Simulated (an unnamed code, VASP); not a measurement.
**Sn2TeSe: VASP beside the unnamed code**

```
Se Te Sn
1.0
     2.15897    1.24648    7.02838
    -2.15897    1.24648    7.02838
     0.00000   -2.49296    7.02838
Se Te Sn
1 1 2
Direct
  0.00000 0.00000 0.00000
  0.50000 0.50000 0.50000
  0.25558 0.25558 0.25558
  0.74442 0.74442 0.74442
```

Alike in both runs: task single point; functional PBE; k mesh 6 × 6 × 6; occupations fermi-dirac, width 0.02 eV; no spin polarisation.

|  | VASP | unnamed code |
| --- | --- | --- |
| version | VASP 6.6.1 | unnamed code |
| potentials or method | VASP PAW PBE potentials, release 64 (Se, Te, Sn_d) | plane waves, PAW |
| plane-wave cutoff (eV) | 520 | 420 |
| valence electrons in the cell | 40 | 60 |

```tsv
	VASP	unnamed code	unnamed code less VASP
pressure (GPa)	3.2	3.2	+0.01
rms of the force components (eV/Å)	0.009	0.009	+0.0002
```

Atom by atom the forces differ by 0.000 eV/Å (rms over components). VASP's potentials hold 40 valence electrons a cell and the unnamed code's 60, so a difference there can come from the potentials and not from the codes.

Neither program's run includes spin-orbit coupling.

Cost of the runs:

- unnamed code: 2.6 s of wall time on 2 threads of an Intel Xeon Platinum 8488C (Sapphire Rapids), started by `dft run input.yaml --threads 2 --pin off --max-ram 2764MiB --backend cpu --events-out ev --progress --plain --runs-dir out`.

Each time is that of a single run on a host shared with other jobs, which can slow it. A run may also have computed things that aren't shown. The unnamed code was a development build. These times show the scale of the cost.
